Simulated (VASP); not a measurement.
Write the native input for VASP 6.6.1 that does the following.

```yaml
Task: single point
Functional: PBE
Potentials_or_basis: VASP PAW PBE potentials, release 64 (Al, H)
Cutoff: 400 eV
k_mesh: 1 × 1 × 1
Occupations: gaussian, width 0.05 eV
Spin: no spin polarisation
Dipole_correction: no
Further_INCAR_settings: ALGO = Normal; EDIFF = 1e-06; NBANDS = 42; NELMDL = -8
```

The structure of Al18H lies in POSCAR:

```
Al18H
1.0
   12.1500000000      0.0000000000      0.0000000000
    0.0000000000      5.7275650000      0.0000000000
    0.0000000000      0.0000000000     14.8637820000
Al H
18 1
Direct
    0.0000000000      0.0000000000      0.0672776283
    0.3333333333      0.0000000000      0.0672776283
    0.6666666667      0.0000000000      0.0672776283
    0.0000000000      0.5000000873      0.0672776283
    0.3333333333      0.5000000873      0.0672776283
    0.6666666667      0.5000000873      0.0672776283
    0.1665849383      0.2500072893      0.1619800398
    0.4969718519      0.2499725451      0.1602143385
    0.8365011523      0.2500298120      0.1595488282
    0.1665734979      0.7500045831      0.1612724810
    0.4981503704      0.7499459194      0.1568391544
    0.8352237860      0.7500044085      0.1563830121
   -0.0037256790     -0.0020553237      0.2571862262
    0.3366325103     -0.0019489958      0.2571430340
    0.6671689712      0.0147867375      0.2563765400
   -0.0036988477      0.5019492577      0.2572010946
    0.3365991770      0.5019880176      0.2571366426
    0.6672090535      0.4854097684      0.2564012981
    0.6670795885      0.7501716698      0.3229738569
```

The input as run:

INCAR

```
PREC     = Accurate       # precision mode
ENCUT    = 400            # plane-wave cutoff, eV
EDIFF    = 1E-6           # SCF threshold, eV
ISMEAR   = 0              # smearing method
SIGMA    = 0.05           # smearing width, eV
LREAL    = F              # projectors in reciprocal space
LASPH    = T              # aspherical terms in the spheres
NELM     = 120            # most SCF steps
ALGO     = Normal         # electronic algorithm
ISIF     = 2              # what is computed and relaxed
LWAVE    = F              # write WAVECAR
LCHARG   = F              # write CHGCAR
GGA      = PE             # functional
NBANDS   = 42             # bands
GGA_COMPAT= F            
NELMDL   = -8
```

KPOINTS

```
Automatic mesh
0
Gamma
  1 1 1
```

Potentials or basis: VASP PAW PBE potentials, release 64 (Al, H).

Launch:

```bash
$ cat potpaw_PBE.64/Al/POTCAR potpaw_PBE.64/H/POTCAR > POTCAR
$ mpirun -np 1 vasp_gam > vasp.out
```

It gave:

- Largest force: 0.983 eV/Å

Caveat: the k points lie up to 1.10 Å⁻¹ apart.

It took 2.3 min on 1 thread of Intel Xeon 8259CL, on a shared host, peak memory 0.63 GiB.
